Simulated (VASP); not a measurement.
# La2O3 in VASP: notebook

La2O3 is run at these levels: PBEsol; tasks: single point, relaxation of cell and atoms.

All numbers are computed with VASP 6.6.1; they aren't measurements. Logs are shortened: lines on timing, memory, paths and dates and some standing lists are left out, and cuts for length are marked.

**1. The cell of the first run**

It takes space group P6/mmm (No. 191, hexagonal). Conventional cell: a = 6.245 Å, b = 6.245 Å, c = 3.242 Å, α = 90.00°, β = 90.00°, γ = 120.00°. La (site symmetry -6m2) has 6 O at 2.42 Å and 2 La at 3.24 Å within 3.3 Å. O (site symmetry mmm) has 4 La at 2.42 Å and 6 O at 3.12 to 3.24 Å within 3.3 Å.

**2. Single point, PBEsol**

INCAR

```
ALGO = Normal
EDIFF = 1E-7
ENCUT = 520
GGA = PS
ISIF = 2
ISMEAR = 0
LASPH = T
LCHARG = F
LREAL = F
LWAVE = F
NBANDS = 28
NELM = 60
PREC = Accurate
SIGMA = 0.01
```

KPOINTS

```
k-points
0
Gamma
  3 3 6
```

POSCAR

```
La2O3
1.0
    6.2454599166      0.0000000000      0.0000000000
   -3.1227299583      5.4087269461      0.0000000000
    0.0000000000      0.0000000000      3.2424975995
La O
2 3
Direct
    0.3333333333      0.6666666667      0.5000000000
    0.6666666667      0.3333333333      0.5000000000
    0.4999907946      0.4999907946      0.0000000000
    0.0000000000      0.5000092054      0.0000000000
    0.5000092054      0.0000000000      0.0000000000
```

Potentials or basis: VASP PAW PBE potentials, release 64 (La, O).

Run with:

```console
cat potpaw_PBE.64/La/POTCAR potpaw_PBE.64/O/POTCAR > POTCAR
mpirun -np 1 vasp_std > vasp.out
```

OUTCAR:

```text
EDIFF = 1E-7
   ENCUT = 520
   GGA = PS
   ISIF = 2
   ISMEAR = 0
   LASPH = T
   LREAL = F
   NELM = 60
   PREC = Accurate

 ion  position               nearest neighbor table
   1  0.333  0.667  0.500-   4 2.42   4 2.42   5 2.42   5 2.42   3 2.42   3 2.42   2 3.61   2 3.61
                             2 3.61
   2  0.667  0.333  0.500-   4 2.42   4 2.42   5 2.42   5 2.42   3 2.42   3 2.42   1 3.61   1 3.61
                             1 3.61
   3  0.500  0.500  0.000-   1 2.42   1 2.42   2 2.42   2 2.42
   4  0.000  0.500  0.000-   1 2.42   1 2.42   2 2.42   2 2.42
   5  0.500  0.000  0.000-   2 2.42   2 2.42   1 2.42   1 2.42

  LATTYP: Found a hexagonal cell.
 ALAT       =     6.2454599166
 C/A-ratio  =     0.5191767528

  Lattice vectors:

 A1 = (   6.2454599166,   0.0000000000,   0.0000000000)
 A2 = (  -3.1227299583,   5.4087269461,   0.0000000000)
 A3 = (   0.0000000000,   0.0000000000,   3.2424975995)

Analysis of symmetry for initial positions (statically):
=====================================================================
 Subroutine PRICEL returns:
 Original cell was already a primitive cell.

 Routine SETGRP: Setting up the symmetry group for a
 hexagonal supercell.

 Subroutine GETGRP returns: Found 12 space group operations
 (whereof 12 operations were pure point group operations)
 out of a pool of 24 trial point group operations.

The static configuration has the point symmetry D_3h.

Analysis of symmetry for dynamics (positions and initial velocities):
=====================================================================
 Subroutine PRICEL returns:
 Original cell was already a primitive cell.

 Routine SETGRP: Setting up the symmetry group for a
 hexagonal supercell.

 Subroutine GETGRP returns: Found 12 space group operations
 (whereof 12 operations were pure point group operations)
 out of a pool of 24 trial point group operations.

The dynamic configuration has the point symmetry D_3h.

 Subroutine INISYM returns: Found 12 space group operations
 (whereof 12 operations are pure point group operations),
 and found     1 'primitive' translations

----------------------------------------------------------------------------------------

                                     Primitive cell

  volume of cell :     109.5315

  direct lattice vectors                    reciprocal lattice vectors
     6.245459917  0.000000000  0.000000000     0.160116311  0.092443195  0.000000000
    -3.122729958  5.408726946  0.000000000     0.000000000  0.184886390  0.000000000
     0.000000000  0.000000000  3.242497600     0.000000000  0.000000000  0.308404238

  length of vectors
     6.245459917  6.245459917  3.242497600     0.184886390  0.184886390  0.308404238

  position of ions in fractional coordinates (direct lattice)
     0.333333333  0.666666667  0.500000000
     0.666666667  0.333333333  0.500000000
     0.499990795  0.499990795  0.000000000
     0.000000000  0.500009205  0.000000000
     0.500009205  0.000000000  0.000000000

  ion indices of the primitive-cell ions
   primitive index   ion index
                 1           1
                 2           2
                 3           3
                 4           4
                 5           5

----------------------------------------------------------------------------------------

 KPOINTS: k-points

Automatic generation of k-mesh.
 Grid dimensions read from file:
 generate k-points for:    3    3    6

 Generating k-lattice:

  Cartesian coordinates                     Fractional coordinates (reciprocal lattice)
     0.053372104  0.030814398  0.000000000     0.333333333 -0.000000000  0.000000000
     0.000000000  0.061628797  0.000000000     0.000000000  0.333333333  0.000000000
     0.000000000  0.000000000  0.051400706     0.000000000  0.000000000  0.166666667

  Length of vectors
     0.061628797  0.061628797  0.051400706

  Shift w.r.t. Gamma in fractional coordinates (k-lattice)
     0.000000000  0.000000000  0.000000000

 Subroutine IBZKPT returns following result:
 ===========================================

 Found     12 irreducible k-points:

 Following reciprocal coordinates:
            Coordinates               Weight
  0.000000  0.000000  0.000000      1.000000
  0.333333 -0.000000  0.000000      6.000000
  0.333333  0.333333  0.000000      2.000000
  0.000000  0.000000  0.166667      2.000000
  0.333333 -0.000000  0.166667     12.000000
  0.333333  0.333333  0.166667      4.000000
  0.000000  0.000000  0.333333      2.000000
  0.333333 -0.000000  0.333333     12.000000
  0.333333  0.333333  0.333333      4.000000
  0.000000  0.000000  0.500000      1.000000
  0.333333 -0.000000  0.500000      6.000000
  0.333333  0.333333  0.500000      2.000000
   k-points           NKPTS =     12   k-points in BZ     NKDIM =     12   number of bands    NBANDS=     28
   number of dos      NEDOS =    301   number of ions     NIONS =      5
   total plane-waves  NPLWV =  55296
   dimension x,y,z NGX =    48 NGY =   48 NGZ =   24
   dimension x,y,z NGXF=    96 NGYF=   96 NGZF=   48
   ions per type =               2   3
   NGX,Y,Z   is equivalent  to a cutoff of  12.78, 12.78, 12.31 a.u.
   NGXF,Y,Z  is equivalent  to a cutoff of  25.55, 25.55, 24.61 a.u.
 SYSTEM =  unknown system
   PREC   = accura    normal or accurate (medium, high low for compatibility)
   ISTART =      0    job   : 0-new  1-cont  2-samecut
   ICHARG =      2    charge: 1-file 2-atom 10-const
   ISPIN  =      1    spin polarized calculation?
   LNONCOLLINEAR =      F non collinear calculations
   LSORBIT =      F    spin-orbit coupling
   LASPH  =      T    aspherical Exc in radial PAW
   ENCUT  =  520.0 eV  38.22 Ry    6.18 a.u.  11.61 11.61  6.03*2*pi/ulx,y,z
   NELM   =     60;   NELMIN=  2; NELMDL= -5     # of ELM steps
   EDIFF  = 0.1E-06   stopping-criterion for ELM
   LREAL  =      F    real-space projection
   EDIFFG = 0.1E-05   stopping-criterion for IOM
   NSW    =      0    number of steps for IOM
   IBRION =     -1    ionic relax: 0-MD 1-quasi-New 2-CG
   NFREE  =      0    steps in history (QN), initial steepest desc. (CG)
   ISIF   =      2    stress and relaxation
   ISYM   =      2    0-nonsym 1-usesym 2-fastsym
   POTIM  = 0.5000    time-step for ionic-motion
   TEBEG  =    0.0;   TEEND  =   0.0 temperature during run
   PSTRESS=    0.0 pullay stress
   NELECT =      40.0000    total number of electrons
   NUPDOWN=      -1.0000    fix difference up-down
   EMIN   =  10.00;   EMAX   =-10.00  energy-range for DOS
   EFERMI =   0.00;   METHOD = LEGACY
   ISMEAR =     0;   SIGMA  =   0.01  broadening in eV -4-tet -1-fermi 0-gaus
   EFERMI_NEDOS =   21; number of points for ismear=-14 and -15
   IALGO  =     38    algorithm
   IMIX   =      4    mixing-type and parameters
     AMIX     =   0.40;   BMIX     =  1.00
     AMIX_MAG =   1.60;   BMIX_MAG =  1.00
  volume/ion in A,a.u.               =      21.91       147.83
  Fermi-wavevector in a.u.,A,eV,Ry     =   1.170169  2.211298 18.630384  1.369295
  Thomas-Fermi vector in A             =   2.306631
   LORBIT       =      0    0 simple, 1 ext, 2 COOP (PROOUT), +10 PAW based schemes
   GGA     = PS    functional components
   LHFCALC =     F    Hartree Fock is set to
   AEXX    =    0.0000 exact exchange contribution
   IVDW    =     0    specifies the selected vdW correction
   LEPSILON=     F    determine dielectric tensor
   LRPA    =     F    only Hartree local field effects (RPA)
 non-spin polarized calculation
 Gauss-broadening in eV      SIGMA  =   0.01
  energy-cutoff  :      520.00
  volume of cell :      109.53
 maximum number of plane-waves:      2988
 NGX is ok and might be reduce to    48

 number of electron      39.9999969 magnetization

 Free energy of the ion-electron system (eV)
  ---------------------------------------------------
  ext. energy  EPLUGINS =         0.00000000
  ---------------------------------------------------
  free energy    TOTEN  =       -42.45156534 eV

  energy without entropy =      -42.45156534  energy(sigma->0) =      -42.45156534

 E-fermi :   3.6434     XC(G=0):  -8.5659

 val. band max:        3.5906478259   @ k =   0.0000   0.0000   0.5000
 cond. band min:       4.8807294283   @ k =   0.0000   0.0000   0.0000
 fundamental gap:      1.2900816024
 Fermi energy:         3.6434463988

 k-point     1 :       0.0000    0.0000    0.0000
  band No.  band energies     occupation
      1     -26.9672      2.00000
      2     -26.7177      2.00000
      3     -14.1486      2.00000
      4     -14.1486      2.00000
      5     -12.3572      2.00000
      6     -10.5093      2.00000
[... 20 lines left out ...]
     27       8.5115      0.00000
     28       8.5784      0.00000

 k-point     2 :       0.3333   -0.0000    0.0000
  band No.  band energies     occupation
      1     -26.9162      2.00000
      2     -26.7722      2.00000
      3     -14.1612      2.00000
      4     -13.8756      2.00000
      5     -12.8999      2.00000
      6     -10.4431      2.00000
[... 20 lines left out ...]
     27       8.5503      0.00000
     28       8.5543      0.00000

 k-point     3 :       0.3333    0.3333    0.0000
  band No.  band energies     occupation
      1     -26.8450      2.00000
      2     -26.8450      2.00000
      3     -14.1741      2.00000
      4     -13.4365      2.00000
      5     -13.4365      2.00000
      6     -10.3770      2.00000
[... 20 lines left out ...]
     27       8.5059      0.00000
     28       8.5176      0.00000

 k-point     4 :       0.0000    0.0000    0.1667
  band No.  band energies     occupation
      1     -26.8708      2.00000
      2     -26.6363      2.00000
      3     -13.9008      2.00000
      4     -13.9008      2.00000
      5     -13.1672      2.00000
      6     -10.3866      2.00000
[... 206 lines left out ...]
     27       8.0837      0.00000
     28       8.1455      0.00000

 k-point    11 :       0.3333   -0.0000    0.5000
  band No.  band energies     occupation
      1     -26.5205      2.00000
      2     -26.4159      2.00000
      3     -14.6271      2.00000
      4     -13.6136      2.00000
      5     -12.6307      2.00000
      6     -10.9838      2.00000
[... 20 lines left out ...]
     27       8.3070      0.00000
     28       8.3602      0.00000

 k-point    12 :       0.3333    0.3333    0.5000
  band No.  band energies     occupation
      1     -26.4686      2.00000
      2     -26.4686      2.00000
      3     -14.2107      2.00000
      4     -14.2107      2.00000
      5     -12.6321      2.00000
      6     -11.0197      2.00000
[... 20 lines left out ...]
     27       8.4198      0.00000
     28       8.4336      0.00000

------------------------ aborting loop because EDIFF is reached ----------------------------------------

  FORCE on cell =-STRESS in cart. coord.  units (eV):
  Direction    XX          YY          ZZ          XY          YZ          ZX
  --------------------------------------------------------------------------------------
  -------------------------------------------------------------------------------------
  Total        1.2662582      1.2662582      1.2497256      0.0000000      0.0000000      0.0000000
  in kB       18.5222491     18.5222491     18.2804178      0.0000000      0.0000000      0.0000000
  external PRESSURE =      18.4416386 kB  Pullay stress =       0.0000000 kB

 VOLUME and BASIS-vectors are now :
 -----------------------------------------------------------------------------
  energy-cutoff  :      520.00
  volume of cell :      109.53
      direct lattice vectors                 reciprocal lattice vectors
     6.245459917  0.000000000  0.000000000     0.160116311  0.092443195  0.000000000
    -3.122729958  5.408726946  0.000000000     0.000000000  0.184886390  0.000000000
     0.000000000  0.000000000  3.242497600     0.000000000  0.000000000  0.308404238

 POSITION                                       TOTAL-FORCE (eV/Angst)
 -----------------------------------------------------------------------------------
     -0.00000      3.60582      1.62125         0.000000     -0.000000      0.000000
      3.12273      1.80291      1.62125         0.000000      0.000000      0.000000
      1.56134      2.70431      0.00000         0.000028      0.000048     -0.000000
     -1.56139      2.70441      0.00000         0.000028     -0.000048      0.000000
      3.12279      0.00000      0.00000        -0.000055     -0.000000      0.000000
 -----------------------------------------------------------------------------------
    total drift:                               -0.000000     -0.000000     -0.000000

  FREE ENERGIE OF THE ION-ELECTRON SYSTEM (eV)
  ---------------------------------------------------
  free  energy   TOTEN  =       -42.4515653431 eV

  energy  without entropy=      -42.4515653431  energy(sigma->0) =      -42.45156534
```

It took 26 s on 1 thread of Intel Xeon 6975P-C (Granite Rapids), shared host; peak memory 0.23 GiB.

What came out:

```yaml
Free_energy: -42.4516 eV
Pressure: 1.8 GPa
Band_gap_on_the_k_mesh: 1.29 eV (least direct gap 1.90 eV)
```

Caveat: the PAW data sets were made with another functional, which shifts forces and pressure a little; spin-orbit coupling is left out, which moves the levels of the heavy elements. A k mesh can miss the band edges.

**3. Single point, PBEsol**

This run uses another cell than the first one, of 22.38 Å³/atom.

INCAR

```
SYSTEM = La2O3
ALGO = Normal ; EDIFF = 1E-6
ENCUT = 520 ; GGA = PS
ISIF = 2 ; ISMEAR = 0
LASPH = .True. ; LCHARG = .False.
LREAL = .False. ; LWAVE = .False.
NBANDS = 28 ; NELM = 60
PREC = Accurate ; SIGMA = 0.01
```

KPOINTS

```
k-points
0
Gamma
  3 3 6
  0 0 0
```

POSCAR

```
La2O3
1.0
    6.3028536465      0.0000000000      0.0000000000
   -3.1514268232      5.4584313742      0.0000000000
    0.0000000000      0.0000000000      3.2520062971
La O
2 3
Direct
    0.3333333333      0.6666666667      0.5000000000
    0.6666666667      0.3333333333      0.5000000000
    0.4999791424      0.4999791424      0.0000000000
    0.0000000000      0.5000208576      0.0000000000
    0.5000208576      0.0000000000      0.0000000000
```

Potentials or basis: VASP PAW PBE potentials, release 64 (La, O).

Run with:

```console
cat potpaw_PBE.64/La/POTCAR potpaw_PBE.64/O/POTCAR > POTCAR
mpirun -np 1 vasp_std > vasp.out
```

It took 24 s on 1 thread of Intel Xeon 6975P-C (Granite Rapids), shared host; peak memory 0.24 GiB.

The run converged. Its results:

| Item | Value |
| --- | --- |
| Free energy | -42.4654 eV |
| Pressure | -0.1 GPa |
| Band gap on the k mesh | 1.39 eV (least direct gap 1.93 eV) |

Levels at points of the mesh, in eV from the valence-band top:
| k point | band 17 | band 18 | band 19 | band 20 | band 21 | band 22 | band 23 | band 24 |
| --- | --- | --- | --- | --- | --- | --- | --- | --- |
| (0.00, 0.00, 0.00) | -1.08 | -1.08 | -0.84 | -0.54 | 1.39 | 3.44 | 3.97 | 3.97 |
| (0.00, 0.00, 0.50) | -1.31 | -1.31 | -0.43 | 0.00 | 4.36 | 4.39 | 4.42 | 4.42 |

Caveat: the PAW data sets were made with another functional, which shifts forces and pressure a little; spin-orbit coupling is left out, which moves the levels of the heavy elements.

**4. Relaxation of cell and atoms, PBEsol**

This run uses another cell than the first one, of 22.45 Å³/atom.

INCAR

```
SYSTEM = La2O3
PREC     = Accurate       ! precision mode
ENCUT    = 600            ! plane-wave cutoff, eV
EDIFF    = 1E-6           ! SCF threshold, eV
ISMEAR   = 0              ! smearing method
SIGMA    = 0.01           ! smearing width, eV
LREAL    = .False.        ! projectors in reciprocal space
LASPH    = .True.         ! aspherical terms in the spheres
NELM     = 60             ! most SCF steps
ALGO     = Normal         ! electronic algorithm
ISIF     = 3              ! what is computed and relaxed
LWAVE    = .False.        ! write WAVECAR
LCHARG   = .False.        ! write CHGCAR
GGA      = PS             ! functional
IBRION   = 2              ! ionic algorithm
NSW      = 80             ! ionic steps
EDIFFG   = -0.02          ! ionic threshold
```

KPOINTS

```
Automatic mesh
0
Gamma
  3 3 6
  0 0 0
```

POSCAR

```
La2O3
1.0
    6.2667802800      0.0000000000      0.0000000000
   -3.1333901400      5.4271909200      0.0000000000
    0.0000000000      0.0000000000      3.2997660000
La O
2 3
Direct
    0.3333333300      0.6666666700      0.5000000000
    0.6666666700      0.3333333300      0.5000000000
    0.4919860000      0.4919860000      0.0000000000
    0.0000000000      0.5080140000      0.0000000000
    0.5080140000      0.0000000000      0.0000000000
```

Run with:

```console
cat potpaw_PBE.64/La/POTCAR potpaw_PBE.64/O/POTCAR > POTCAR
mpirun -np 1 vasp_std > vasp.out
```

Run time: 4 min. Hardware: 1 thread of Intel Xeon 6975P-C (Granite Rapids), shared host; peak memory 0.28 GiB.

The run converged. Its results:

```
Free energy                           : -42.4720 eV
Relaxed volume                        : 22.34 Å³/atom
Relaxed cell                          : a = 6.300 Å, b = 6.300 Å, c = 3.249 Å, α = 90.00°, β = 90.00°, γ = 120.00°
Space group after relaxing (to 0.1 Å) : P6/mmm (No. 191)
Energy gained by relaxing             : 5.0 meV/atom
Ionic steps                           : 16
Pressure after relaxing               : 0.0 GPa
Band gap on the k mesh                : 1.38 eV (least direct gap 1.93 eV)
```

Stress tensor (GPa, compression positive):
```
-0.10  0.00  0.00
 0.00 -0.10  0.00
 0.00  0.00  0.06
```

The path:
| step | energy change (eV) | largest force (eV/Å) | pressure (GPa) | volume (Å³) |
| --- | --- | --- | --- | --- |
| 1 | 0.0000 | 0.0617 | -1.28 | 112.23 |
| 2 | -0.0012 | 0.0471 | 2.35 | 109.32 |
| 3 | -0.0182 | 0.0543 | 0.50 | 110.75 |
| 4 | -0.0210 | 0.0555 | -0.01 | 111.56 |
| 5 | -0.0210 | 0.0555 | -0.06 | 111.63 |
| 6 | -0.0214 | 0.0523 | 0.00 | 111.60 |
| 7 | -0.0224 | 0.0423 | 0.16 | 111.48 |
| 8 | -0.0229 | 0.0228 | 0.45 | 111.25 |
| 9 | -0.0229 | 0.0214 | 0.46 | 111.27 |
| 10 | -0.0232 | 0.0200 | 0.41 | 111.30 |
| 11 | -0.0236 | 0.0151 | 0.35 | 111.36 |
| 12 | -0.0242 | 0.0052 | 0.23 | 111.50 |
| 13 | -0.0243 | 0.0153 | -0.04 | 111.76 |
| 14 | -0.0244 | 0.0056 | 0.08 | 111.64 |
| 15 | -0.0246 | 0.0043 | 0.05 | 111.66 |
| 16 | -0.0248 | 0.0009 | -0.04 | 111.69 |

Final structure:
```
CELL_PARAMETERS angstrom
6.30046 0.00000 0.00000
-3.15023 5.45636 0.00000
0.00000 0.00000 3.24898
ATOMIC_POSITIONS crystal
La 0.33333 0.66667 0.50000
La 0.66667 0.33333 0.50000
O 0.50007 0.50007 0.00000
O 0.00000 0.49993 0.00000
O 0.49993 0.00000 0.00000
```

Levels at points of the mesh, in eV from the valence-band top:
```
           k point  band 17  band 18  band 19  band 20  band 21  band 22  band 23  band 24
(0.00, 0.00, 0.00)    -1.09    -1.09    -0.85    -0.55     1.38     3.44     3.97     3.97
(0.00, 0.00, 0.50)    -1.33    -1.33    -0.44     0.00     4.36     4.39     4.42     4.42
```

Caveat: the PAW data sets were made with another functional, which shifts forces and pressure a little; spin-orbit coupling is left out, which moves the levels of the heavy elements.

(Continued in part 2 of 2.)
